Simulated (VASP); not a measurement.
## K: single point with PBEsol

Crystal: K.

```xyz
2
Lattice="4.4144 0.0000 0.0000 -0.0015 4.4191 0.0000 -2.1457 -2.1873 8.0101" Properties=species:S:1:pos:R:3 pbc="T T T"
K     0.0165    1.1022    6.0127
K     2.2507    1.1296    1.9974
```

```
Program             : VASP 6.6.1
Task                : single point
Functional          : PBEsol
Potentials or basis : VASP PAW PBE potentials, release 64 (K_sv)
Cutoff              : 500 eV
k mesh              : 4 × 4 × 2
Occupations         : gaussian, width 0.1 eV
Spin                : no spin polarisation
```

The pressure is -0.1 GPa, the largest force is 0.005 eV/Å and the band gap on the k mesh is zero (bands 9 and 10 overlap by 2.76 eV).

Forces in eV/Å, atoms in the order of the input:
```
K   -0.002  0.001 -0.004
K    0.002 -0.001  0.004
```

Stress tensor (GPa, compression positive):
```
-0.05 -0.10  0.11
-0.10 -0.04  0.07
 0.11  0.07 -0.32
```

Levels at points of the mesh, in eV from the Fermi level:
```tsv
k point	band 7	band 8	band 9	band 10	band 11	band 12
(0.00, 0.00, 0.00)	-15.80	-15.80	-2.26	0.06	0.24	2.96
(0.50, 0.00, 0.00)	-15.80	-15.79	-0.19	-0.01	0.82	1.05
(0.00, 0.50, 0.00)	-15.80	-15.79	-0.20	-0.01	0.80	1.04
(0.50, 0.50, 0.00)	-15.82	-15.82	1.16	1.16	1.77	1.78
(0.00, 0.00, 0.50)	-15.80	-15.80	-1.61	-1.60	2.22	2.23
(0.50, 0.00, 0.50)	-15.80	-15.79	-0.18	0.01	0.78	1.02
(0.00, 0.50, 0.50)	-15.80	-15.79	-0.18	-0.01	0.79	1.02
(0.50, 0.50, 0.50)	-15.82	-15.82	1.15	1.17	1.77	1.78
```

It took 19 s on 1 thread of Intel(R) Xeon(R) Processor (Emerald Rapids), on a shared host, peak memory 0.23 GiB.

Caveat: the k points lie up to 0.39 Å⁻¹ apart, too coarse for converged energies and pressures of a metal; the PAW data sets were made with another functional, which shifts forces and pressure a little.
